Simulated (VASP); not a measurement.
Set up this calculation in VASP 6.6.1, as the native input.

- Task: single point
- Functional: LDA
- Potentials or basis: VASP PAW LDA potentials, release 64 (Y_sv, N)
- Cutoff: 600 eV
- k mesh: 9 × 9 × 9
- Occupations: fermi-dirac, width 0.05 eV
- Spin: no spin polarisation
- Dipole correction: no
- Further INCAR settings: ALGO = Normal; EDIFF = 1e-06; NBANDS = 15

The structure of YN lies in POSCAR:

```
YN
1.0
    0.0000000000      2.4055432573      2.4055432573
    2.4055432573      0.0000000000      2.4055432573
    2.4055432573      2.4055432573      0.0000000000
Y N
1 1
Direct
    0.0000000000      0.0000000000      0.0000000000
    0.5000000000      0.5000000000      0.5000000000
```

These files were run (other wordings do the same):

INCAR

```
SYSTEM = YN
PREC = Accurate
ENCUT = 600
EDIFF = 1E-6
ISMEAR = -1
SIGMA = 0.05
LREAL = .False.
LASPH = .True.
NELM = 120
ALGO = Normal
ISIF = 2
LWAVE = .False.
LCHARG = .False.
GGA = CA
NBANDS = 15
GGA_COMPAT = .False.
```

KPOINTS

```
Automatic mesh
0
Gamma
  9 9 9
  0 0 0
```

Potentials or basis: VASP PAW LDA potentials, release 64 (Y_sv, N).

The run is started by

```console
$ cat potpaw_LDA.64/Y_sv/POTCAR potpaw_LDA.64/N/POTCAR > POTCAR
$ mpirun -np 1 vasp_std > vasp.out
```

Results of the run:

```yaml
Pressure: 1.2 GPa
Band_gap_on_the_k_mesh: 0.06 eV (least direct gap 0.42 eV)
```

Caveat: an odd mesh through Γ misses points on the zone boundary, where band edges can lie.

Run time: 29 s on 1 thread of Intel Xeon 8259CL (shared host), peak memory 0.17 GiB.
